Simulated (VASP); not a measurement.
# Al2ClF in VASP: notebook

Runs on Al2ClF. Level: PBE. Tasks: single point.

Everything below comes from runs of VASP 6.6.1. Logs are shortened: lines on timing, memory, paths and dates and some standing lists are left out, and cuts for length are marked.

## Step 1: The cell of the first run

The typed cell holds 8 atoms: a = 3.027 Å, b = 5.166 Å, c = 9.815 Å, α = 98.96°, β = 63.02°, γ = 106.90°.

## Step 2: Single point, PBE

File INCAR:

```
PREC     = Accurate       # precision mode
ENCUT    = 520            # plane-wave cutoff, eV
EDIFF    = 1E-6           # SCF threshold, eV
ISMEAR   = 0              # smearing method
SIGMA    = 0.2            # smearing width, eV
LREAL    = F              # projectors in reciprocal space
LASPH    = T              # aspherical terms in the spheres
NELM     = 60             # most SCF steps
ALGO     = Normal         # electronic algorithm
ISIF     = 2              # what is computed and relaxed
LWAVE    = F              # write WAVECAR
LCHARG   = F              # write CHGCAR
GGA      = PE             # functional
NBANDS   = 30             # bands
```

File KPOINTS:

```
Automatic mesh
0
Gamma
  8 4 2
```

File POSCAR:

```
Al2ClF
1.0
   -0.7917926834      0.0082191512     -2.9219152230
    2.8437945013     -4.2427184926      0.7737240679
   -8.5255647760     -4.2753859286     -2.3157094497
Al Cl F
4 2 2
Direct
    1.0018578927      0.5808162715      0.8606856092
    1.0020046042      0.0808114591      0.3606820117
    0.9978541669      0.9192210524      0.6392734405
    0.9979171101      0.4191847854      0.1392936907
    0.9999968797      0.4999491394      0.5000561247
    1.0000963193     -0.0000176035      1.0000161010
    1.0000976207      0.2500388008      0.7499982126
    1.0001754063      0.7499960949      0.2499948097
```

Potentials or basis: VASP PAW PBE potentials, release 64 (Al, Cl, F).

Launch:

```
cat potpaw_PBE.64/Al/POTCAR potpaw_PBE.64/Cl/POTCAR potpaw_PBE.64/F/POTCAR > POTCAR
mpirun -np 1 vasp_std > vasp.out
```

OUTCAR:

```text
PREC = Accurate
   ENCUT = 520
   EDIFF = 1E-6
   ISMEAR = 0
   LREAL = F
   LASPH = T
   NELM = 60
   ISIF = 2
   GGA = PE

 ion  position               nearest neighbor table
   1  0.002  0.581  0.861-   7 1.88   6 2.37   4 2.97   3 3.00   3 3.01   4 3.02
   2  0.002  0.081  0.361-   8 1.88   5 2.37   3 2.97   4 3.00   4 3.01   3 3.02
   3  0.998  0.919  0.639-   7 1.88   5 2.37   2 2.97   1 3.00   1 3.01   2 3.02
   4  0.998  0.419  0.139-   8 1.88   6 2.37   1 2.97   2 3.00   2 3.01   1 3.02
   5  1.000  0.500  0.500-   3 2.37   2 2.37
   6  0.000  1.000  0.000-   4 2.37   1 2.37
   7  0.000  0.250  0.750-   1 1.88   3 1.88
   8  0.000  0.750  0.250-   2 1.88   4 1.88

  LATTYP: Found a triclinic cell.
 ALAT       =    13.5657852117
 B/A-ratio  =     0.6656176085
 C/A-ratio  =     1.2895010090
 COS(alpha) =     0.0069126552
 COS(beta)  =     0.6482339788
 COS(gamma) =     0.7634526480

  Lattice vectors:

 A1 = (  12.1611519607,   0.0244482848,   6.0113487406)
 A2 = (   4.4273798681,  -4.2591567950,   6.6175545139)
 A3 = (  14.6757515018,   8.5754293108,  -4.1343267696)

Analysis of symmetry for initial positions (statically):
=====================================================================
 Subroutine PRICEL returns:
 Original cell was already a primitive cell.

 Routine SETGRP: Setting up the symmetry group for a
 triclinic supercell.

 Subroutine GETGRP returns: Found  1 space group operations
 (whereof  1 operations were pure point group operations)
 out of a pool of  2 trial point group operations.

The static configuration has the point symmetry C_1 .

Analysis of symmetry for dynamics (positions and initial velocities):
=====================================================================
 Subroutine PRICEL returns:
 Original cell was already a primitive cell.

 Routine SETGRP: Setting up the symmetry group for a
 triclinic supercell.

 Subroutine GETGRP returns: Found  1 space group operations
 (whereof  1 operations were pure point group operations)
 out of a pool of  2 trial point group operations.

The dynamic configuration has the point symmetry C_1 .

 Subroutine INISYM returns: Found  1 space group operations
 (whereof  1 operations are pure point group operations),
 and found     1 'primitive' translations

----------------------------------------------------------------------------------------

                                     Primitive cell

  volume of cell :     130.8172

  direct lattice vectors                    reciprocal lattice vectors
    -0.791792683  0.008219151 -2.921915223     0.100390991 -0.000084338 -0.369445882
     2.843794501 -4.242718493  0.773724068     0.095639905 -0.176409591 -0.026413126
    -8.525564776 -4.275385929 -2.315709450    -0.094716143 -0.058835498  0.025501072

  length of vectors
     3.027307678  5.165895499  9.814616133     0.382842811  0.202398094  0.114381241

  position of ions in fractional coordinates (direct lattice)
     0.001857893  0.580816271  0.860685609
     0.002004604  0.080811459  0.360682012
     0.997854167  0.919221052  0.639273440
     0.997917110  0.419184785  0.139293691
     0.999996880  0.499949139  0.500056125
     0.000096319  0.999982397  0.000016101
     0.000097621  0.250038801  0.749998213
     0.000175406  0.749996095  0.249994810

  ion indices of the primitive-cell ions
   primitive index   ion index
                 1           1
                 2           2
                 3           3
                 4           4
                 5           5
                 6           6
                 7           7
                 8           8

----------------------------------------------------------------------------------------

 KPOINTS: Automatic mesh

Automatic generation of k-mesh.
 Grid dimensions read from file:
 generate k-points for:    8    4    2

 Generating k-lattice:

  Cartesian coordinates                     Fractional coordinates (reciprocal lattice)
     0.012548874 -0.000010542 -0.046180735     0.125000000  0.000000000  0.000000000
     0.023909976 -0.044102398 -0.006603281     0.000000000  0.250000000 -0.000000000
    -0.047358072 -0.029417749  0.012750536     0.000000000  0.000000000  0.500000000

  Length of vectors
     0.047855351  0.050599524  0.057190620

  Shift w.r.t. Gamma in fractional coordinates (k-lattice)
     0.000000000  0.000000000  0.000000000

 Subroutine IBZKPT returns following result:
 ===========================================

 Found     36 irreducible k-points:

 Following reciprocal coordinates:
            Coordinates               Weight
  0.000000  0.000000  0.000000      1.000000
  0.125000 -0.000000 -0.000000      2.000000
  0.250000 -0.000000 -0.000000      2.000000
  0.375000 -0.000000 -0.000000      2.000000
  0.500000 -0.000000 -0.000000      1.000000
  0.000000  0.250000 -0.000000      2.000000
[... 16 lines left out ...]
  0.500000 -0.000000  0.500000      1.000000
  0.000000  0.250000  0.500000      2.000000
 [... further k-points ...]
   k-points           NKPTS =     36   k-points in BZ     NKDIM =     36   number of bands    NBANDS=     30
   number of dos      NEDOS =    301   number of ions     NIONS =      8
   total plane-waves  NPLWV =  76800
   dimension x,y,z NGX =    24 NGY =   40 NGZ =   80
   dimension x,y,z NGXF=    48 NGYF=   80 NGZF=  160
   ions per type =               4   2   2
   NGX,Y,Z   is equivalent  to a cutoff of  13.18, 12.87, 13.55 a.u.
   NGXF,Y,Z  is equivalent  to a cutoff of  26.36, 25.75, 27.10 a.u.
 SYSTEM =  unknown system
   PREC   = accura    normal or accurate (medium, high low for compatibility)
   ISTART =      0    job   : 0-new  1-cont  2-samecut
   ICHARG =      2    charge: 1-file 2-atom 10-const
   ISPIN  =      1    spin polarized calculation?
   LNONCOLLINEAR =      F non collinear calculations
   LSORBIT =      F    spin-orbit coupling
   LASPH  =      T    aspherical Exc in radial PAW
   ENCUT  =  520.0 eV  38.22 Ry    6.18 a.u.   5.63  9.61 18.25*2*pi/ulx,y,z
   NELM   =     60;   NELMIN=  2; NELMDL= -5     # of ELM steps
   EDIFF  = 0.1E-05   stopping-criterion for ELM
   LREAL  =      F    real-space projection
   EDIFFG = 0.1E-04   stopping-criterion for IOM
   NSW    =      0    number of steps for IOM
   IBRION =     -1    ionic relax: 0-MD 1-quasi-New 2-CG
   NFREE  =      0    steps in history (QN), initial steepest desc. (CG)
   ISIF   =      2    stress and relaxation
   ISYM   =      2    0-nonsym 1-usesym 2-fastsym
   POTIM  = 0.5000    time-step for ionic-motion
   TEBEG  =    0.0;   TEEND  =   0.0 temperature during run
   PSTRESS=    0.0 pullay stress
   NELECT =      40.0000    total number of electrons
   NUPDOWN=      -1.0000    fix difference up-down
   EMIN   =  10.00;   EMAX   =-10.00  energy-range for DOS
   EFERMI =   0.00;   METHOD = LEGACY
   ISMEAR =     0;   SIGMA  =   0.20  broadening in eV -4-tet -1-fermi 0-gaus
   EFERMI_NEDOS =   21; number of points for ismear=-14 and -15
   IALGO  =     38    algorithm
   IMIX   =      4    mixing-type and parameters
     AMIX     =   0.40;   BMIX     =  1.00
     AMIX_MAG =   1.60;   BMIX_MAG =  1.00
  volume/ion in A,a.u.               =      16.35       110.35
  Fermi-wavevector in a.u.,A,eV,Ry     =   1.102909  2.084197 16.550251  1.216409
  Thomas-Fermi vector in A             =   2.239359
   LORBIT       =      0    0 simple, 1 ext, 2 COOP (PROOUT), +10 PAW based schemes
   GGA     = PE    functional components
   LHFCALC =     F    Hartree Fock is set to
   AEXX    =    0.0000 exact exchange contribution
   IVDW    =     0    specifies the selected vdW correction
   LEPSILON=     F    determine dielectric tensor
   LRPA    =     F    only Hartree local field effects (RPA)
 non-spin polarized calculation
 Gauss-broadening in eV      SIGMA  =   0.20
  energy-cutoff  :      520.00
  volume of cell :      130.82
 maximum number of plane-waves:      3561
   NGX = 11   NGY = 19   NGZ = 37

 number of electron      40.0000000 magnetization

 Free energy of the ion-electron system (eV)
  ---------------------------------------------------
  ext. energy  EPLUGINS =         0.00000000
  ---------------------------------------------------
  free energy    TOTEN  =       -31.49678550 eV

  energy without entropy =      -31.48134957  energy(sigma->0) =      -31.48906754

 E-fermi :   5.4122     XC(G=0):  -9.7716

 val. band max:        5.3900055605   @ k =   0.5000   0.2500  -0.0000
 cond. band min:       5.4919869622   @ k =   0.5000   0.2500   0.5000
 fundamental gap:      0.1019814018
 Fermi energy:         5.4121781830

 k-point     1 :       0.0000    0.0000    0.0000
  band No.  band energies     occupation
      1     -19.8150      2.00000
      2     -19.8077      2.00000
      3     -10.6528      2.00000
      4     -10.6495      2.00000
      5      -3.6747      2.00000
      6      -3.4202      2.00000
[... 22 lines left out ...]
     29      13.3768      0.00000
     30      13.4528      0.00000

 k-point     2 :       0.1250   -0.0000   -0.0000
  band No.  band energies     occupation
      1     -19.7959      2.00000
      2     -19.7905      2.00000
      3     -10.5547      2.00000
      4     -10.5455      2.00000
      5      -3.6406      2.00000
      6      -3.3844      2.00000
[... 22 lines left out ...]
     29      13.1677      0.00000
     30      13.3924      0.00000

 k-point     3 :       0.2500   -0.0000   -0.0000
  band No.  band energies     occupation
      1     -19.7499      2.00000
      2     -19.7481      2.00000
      3     -10.2997      2.00000
      4     -10.2783      2.00000
      5      -3.4946      2.00000
      6      -3.3001      2.00000
[... 22 lines left out ...]
     29      12.4843      0.00000
     30      12.6489      0.00000

 k-point     4 :       0.3750   -0.0000   -0.0000
  band No.  band energies     occupation
      1     -19.7046      2.00000
      2     -19.7041      2.00000
      3      -9.9987      2.00000
      4      -9.9982      2.00000
      5      -3.2771      2.00000
      6      -3.2132      2.00000
[... 616 lines left out ...]
     29      11.6202      0.00000
     30      11.9101      0.00000

 k-point    23 :       0.5000   -0.0000    0.5000
  band No.  band energies     occupation
      1     -19.6858      2.00000
      2     -19.6857      2.00000
      3      -9.8673      2.00000
      4      -9.8672      2.00000
      5      -3.1726      2.00000
      6      -3.1725      2.00000
[... 22 lines left out ...]
     29      11.1752      0.00000
     30      11.1754      0.00000

 k-point    24 :       0.0000    0.2500    0.5000
  band No.  band energies     occupation
      1     -19.8096      2.00000
      2     -19.8093      2.00000
      3     -10.6591      2.00000
      4     -10.5967      2.00000
      5      -4.1204      2.00000
      6      -3.6213      2.00000
[... 22 lines left out ...]
     29      12.7546      0.00000
     30      12.8807      0.00000

 [... further k-points ...]
[... 5 lines left out ...]
  --------------------------------------------------------------------------------------
  -------------------------------------------------------------------------------------
  Total       -0.0582523     -0.0055140     -0.1058959     -0.0068838      0.0348492      0.0885196
  in kB       -0.7134416     -0.0675324     -1.2969544     -0.0843087      0.4268139      1.0841391
  external PRESSURE =      -0.6926428 kB  Pullay stress =       0.0000000 kB

 VOLUME and BASIS-vectors are now :
 -----------------------------------------------------------------------------
  energy-cutoff  :      520.00
  volume of cell :      130.82
      direct lattice vectors                 reciprocal lattice vectors
    -0.791792683  0.008219151 -2.921915223     0.100390991 -0.000084338 -0.369445882
     2.843794501 -4.242718493  0.773724068     0.095639905 -0.176409591 -0.026413126
    -8.525564776 -4.275385929 -2.315709450    -0.094716143 -0.058835498  0.025501072

 POSITION                                       TOTAL-FORCE (eV/Angst)
 -----------------------------------------------------------------------------------
     -5.68758     -6.14399     -1.54913         0.005844     -0.009822      0.004078
     -2.84679     -1.88490     -0.77857         0.005932     -0.009328      0.004506
     -3.62618     -6.62494     -3.68479        -0.006649      0.008611     -0.005247
     -0.78563     -2.36582     -2.91406        -0.005842      0.008917     -0.005116
     -3.63330     -4.25086     -3.69307         0.002150      0.000311     -0.000498
      2.84353     -4.24271      0.77339         0.000644     -0.000078     -0.000043
     -5.68318     -4.26738     -1.54360        -0.001186      0.001329      0.001018
      0.00135     -4.25085      0.00086        -0.000892      0.000062      0.001303
 -----------------------------------------------------------------------------------
    total drift:                               -0.000021     -0.000017      0.000028

  FREE ENERGIE OF THE ION-ELECTRON SYSTEM (eV)
  ---------------------------------------------------
  free  energy   TOTEN  =       -31.4967855047 eV

  energy  without entropy=      -31.4813495730  energy(sigma->0) =      -31.48906754
```

It took 3.6 min on 1 thread of AMD EPYC 7R43 (Zen 3), shared host; peak memory 0.28 GiB.

What came out:

```yaml
Free_energy: -31.4968 eV
Pressure: -0.1 GPa
Largest_force: 0.012 eV/Å
Band_gap_on_the_k_mesh: zero (bands 20 and 21 overlap by 0.52 eV)
```

Forces on the atoms (eV/Å):
```
Al   0.006 -0.010  0.004
Al   0.006 -0.009  0.005
Al  -0.007  0.009 -0.005
Al  -0.006  0.009 -0.005
Cl   0.002  0.000  0.000
Cl   0.001  0.000  0.000
F   -0.001  0.001  0.001
F   -0.001  0.000  0.001
```

Stress tensor (GPa, compression positive):
```
-0.07 -0.01  0.11
-0.01 -0.01  0.04
 0.11  0.04 -0.13
```

Levels at points of the mesh, in eV from the Fermi level:
```
           k point  band 18  band 19  band 20  band 21  band 22  band 23
(0.00, 0.00, 0.00)    -1.56    -1.39    -1.32     1.09     4.16     4.54
(0.50, 0.00, 0.00)    -2.12    -1.08    -0.76    -0.16     1.62     1.84
(0.00, 0.50, 0.00)    -1.42    -1.38    -1.38     1.66     1.66     4.02
(0.50, 0.50, 0.00)    -1.84    -1.18    -1.18     0.84     0.84     1.36
(0.00, 0.00, 0.50)    -1.78    -1.35    -1.35     1.98     1.98     5.52
(0.50, 0.00, 0.50)    -1.86    -1.18    -1.18     0.73     0.73     1.45
(0.00, 0.50, 0.50)    -1.39    -1.37    -1.10     0.23     3.02     4.16
(0.50, 0.50, 0.50)    -2.13    -0.96    -0.79    -0.12     1.55     1.89
```

(Part 1 of 2 ends here.)

The gap in the log of VASP goes by the Fermi energy; the results here count the filled bands.